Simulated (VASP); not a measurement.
## C: single point with PBE

Crystal: C.

```xyz
2
Lattice="0.0000 1.8065 1.8065 1.8065 0.0000 1.8065 1.8065 1.8065 0.0000" Properties=species:S:1:pos:R:3 pbc="T T T"
C     2.7098    2.7098    2.7098
C     1.8065    1.8065    1.8065
```

```json
{
 "Program": "VASP 6.6.1",
 "Task": "single point",
 "Functional": "PBE",
 "Potentials or basis": "VASP PAW PBE potentials, release 64 (C)",
 "Cutoff": "600 eV",
 "k mesh": "10 × 10 × 10",
 "Occupations": "gaussian, width 0.05 eV",
 "Spin": "no spin polarisation"
}
```

```
Pressure               : -14.1 GPa
Band gap on the k mesh : 4.09 eV (least direct gap 5.48 eV)
```

Levels at points of the mesh, in eV from the valence-band top:
```
           k point  band 2  band 3  band 4  band 5  band 6  band 7
(0.00, 0.00, 0.00)    0.00    0.00    0.00    5.48    5.48    5.48
(0.50, 0.00, 0.00)  -12.95   -2.70   -2.70    8.30    8.30    8.33
(0.50, 0.50, 0.00)  -12.49   -6.07   -6.07    4.68    4.68   16.22
```

Wall time 6 s on 1 thread of Intel Xeon 8481C (shared host), peak memory 0.12 GiB.

Caveat: the cell stands under tension. A k mesh can miss the band edges.
